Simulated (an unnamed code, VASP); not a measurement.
# Two plane-wave programs on Sb

File INCAR:

```
  PREC = Accurate
  ENCUT = 520
  EDIFF = 1E-6
  ISMEAR = -1
  SIGMA = 0.1
  LREAL = F
  LASPH = T
  NELM = 100
  ALGO = Normal
  ISIF = 2
  LWAVE = F
  LCHARG = F
  GGA = CA
  NBANDS = 18
```

Contents of KPOINTS:

```
regular mesh
0
Gamma
  13 13 4
```

File POSCAR:

```
Sb
1.0
    3.2274122250      0.0000000000      0.0000000000
   -1.6137061125      2.7950209754      0.0000000000
    0.0000000000      0.0000000000     10.9284925616
Sb
4
Direct
    1.0000000000      1.0000000000      1.0000000000
    1.0000000000      1.0000000000      0.5000000000
    0.3333333333      0.6666666667      0.2500000000
    0.6666666667      0.3333333333      0.7500000000
```

Input for the unnamed code:

```yaml
crystal:
  lattice:
    - [3.227412225, 0.0, 0.0]
    - [-1.6137061125, 2.7950209754, 0.0]
    - [0.0, 0.0, 10.9284925616]
  atoms:
    - { symbol: Sb, position: [1.0, 1.0, 1.0] }
    - { symbol: Sb, position: [1.0, 1.0, 0.5] }
    - { symbol: Sb, position: [0.3333333333, 0.6666666667, 0.25] }
    - { symbol: Sb, position: [0.6666666667, 0.3333333333, 0.75] }
hamiltonian:
  xc: lda
  pseudopotentials:
    kind: paw
    paw:
      Sb: "pseudopotentials/Sb.paw"
basis:
  ecutwfc: 420
  fft_grid_basis: typed
kpoints:
  mp_grid: { grid: [13, 13, 4], shift: [0, 0, 0] }
magnetization:
  spin_polarized: false
scf:
  occupations: { method: fermi_dirac, width: 0.1 }
  lower_state_search: "off"
output:
  stress: true
```

Alike in both runs: task single point; functional LDA; k mesh 13 × 13 × 4; occupations fermi-dirac, width 0.1 eV; no spin polarisation.

|  | VASP | unnamed code |
| --- | --- | --- |
| version | VASP 6.6.1 | unnamed code |
| potentials or method | VASP PAW LDA potentials, release 64 (Sb), cutoff 520 eV | plane waves (420 eV) with PAW, scalar-relativistic |
| valence electrons in the cell | 20 | 60 |

```tsv
	VASP	unnamed code	unnamed code less VASP
pressure (GPa)	3.6	3.4	-0.19
traceless stress, the component that is largest in VASP (GPa)	-0.54	-0.52	+0.026
```

LDA's correlation is that of Perdew and Zunger in VASP and of Perdew and Wang (1992) in the unnamed code. VASP's potentials hold 20 valence electrons a cell and the unnamed code's 60, so a difference there can come from the potentials and not from the codes.

Neither program's run includes spin-orbit coupling.

How long it took:

- unnamed code: 5.2 s of wall time on 2 threads of an Arm Neoverse V1, started by `dft run input.yaml --threads 2 --pin off --max-ram 5120MiB --backend cpu --events-out ev --progress --plain --runs-dir out`.

Each time is that of a single run on a shared host, so it is rough. A time includes anything else that the run computed. The unnamed code was a development build. These times show the scale of the cost.
